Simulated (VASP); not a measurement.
Here is a VASP 6.6.1 calculation.

File INCAR:

```
SYSTEM = SrCa5N4
PREC = Accurate ; ENCUT = 520
EDIFF = 1E-6 ; ISMEAR = 0
SIGMA = 0.05 ; LREAL = Auto
LASPH = .True. ; NELM = 60
ALGO = Normal ; ISIF = 2
LWAVE = .False. ; LCHARG = .True.
GGA = PE ; LELF = .True.
LVHAR = .True. ; NBANDS = 96
LUSENCCL = .False.
```

The input KPOINTS:

```
Automatic mesh
0
Gamma
  6 4 6
  0 0 0
```

Contents of POSCAR:

```
SrCa5N4
1.0
    7.7469582771      0.0000000000     -0.1539722200
    0.0000000000      8.8727727496      0.0000000000
   -0.1190781000      0.0000000000      5.9317564734
Sr Ca N
2 10 8
Direct
    0.0014950179      0.5000000000      0.2719827416
    0.4978742848      0.0000000000      0.7290547589
    0.2504765985      0.3115045222      0.7468198504
    0.2504765985      0.6884954778      0.7468198504
    0.7494546782      0.3105706443      0.7487292229
    0.7494546782      0.6894293557      0.7487292229
    0.2503849583      0.1844433140      0.2533904864
    0.2503849583      0.8155566860      0.2533904864
    0.7505718050      0.1871638166      0.2507098597
    0.7505718050      0.8128361834      0.2507098597
    0.4978371659      0.5000000000      0.2553551439
    0.0046949082      0.0000000000      0.7468208616
    0.7433426734      0.5000000000      0.0210204532
    0.2571410663      0.5000000000      0.0190269568
    0.7531498078      0.0000000000      0.9752899100
    0.2509279503      0.0000000000      0.9695080000
    0.4957020409      0.2585729171      0.4930611748
    0.4957020409      0.7414270829      0.4930611748
    0.0001784818      0.2462763141      0.5132599929
    0.0001784818      0.7537236859      0.5132599929
```

Potentials or basis: VASP PAW PBE potentials, release 64 (Sr_sv, Ca_sv, N).

Launch:

```bash
$ cat potpaw_PBE.64/Sr_sv/POTCAR potpaw_PBE.64/Ca_sv/POTCAR potpaw_PBE.64/N/POTCAR > POTCAR
$ mpirun -np 1 vasp_std > vasp.out
```

(1) What does it give for the band gap on the k mesh?

(2) Estimate the largest force.

(3) Estimate the pressure.

Results:

(1) 0.37 eV.

(2) 0.515 eV/Å.

(3) -0.5 GPa.

Caveat: the cell differs from its parent crystal (strained and its atoms moved).

The PBE single point behind this (20 atoms in its input) took 4 min (wall time) on one NVIDIA H100 GPU, with one MPI rank of AMD EPYC 7R13 (Zen 3). The host and GPU were shared, so the time is rough.
